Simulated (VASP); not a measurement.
A run of VASP 6.6.1:

The input INCAR:

```
PREC     = Accurate       # precision mode
ENCUT    = 600            # plane-wave cutoff, eV
EDIFF    = 1E-6           # SCF threshold, eV
ISMEAR   = 0              # smearing method
SIGMA    = 0.02           # smearing width, eV
LREAL    = False          # projectors in reciprocal space
LASPH    = True           # aspherical terms in the spheres
NELM     = 120            # most SCF steps
ALGO     = Normal         # electronic algorithm
ISIF     = 2              # what is computed and relaxed
LWAVE    = False          # write WAVECAR
LCHARG   = False          # write CHGCAR
NBANDS   = 16             # bands
GGA_COMPAT= False
```

File KPOINTS:

```
Automatic mesh
0
Gamma
  6 4 6
```

Contents of POSCAR:

```
MgS
1.0
    3.9678902101      0.0000000000      0.0000000000
    0.0000000000      5.6114441491      0.0000000000
    0.0000000000      0.0000000000      3.9437250376
Mg S
2 2
Direct
    0.0000000000     -0.0005976014      0.0000000000
    0.5000000000      0.4994023986      0.5000000000
    0.0000000000      0.2505976014      0.5000000000
    0.5000000000      0.7505976014      0.0000000000
```

Potentials or basis: VASP PAW LDA potentials, release 64 (Mg, S).

Run with:

```sh
$ cat potpaw_LDA.64/Mg/POTCAR potpaw_LDA.64/S/POTCAR > POTCAR
$ mpirun -np 1 vasp_std > vasp.out
```

Hardware: 1 thread of Intel Xeon 8481C, with other jobs on the host.

Problem. How long does it take, and how much memory?

Solution. Run time: 41 s on 1 thread of Intel Xeon 8481C, with other jobs on the host, peak memory 0.23 GiB. Counts: scf iterations 12, k points 48.
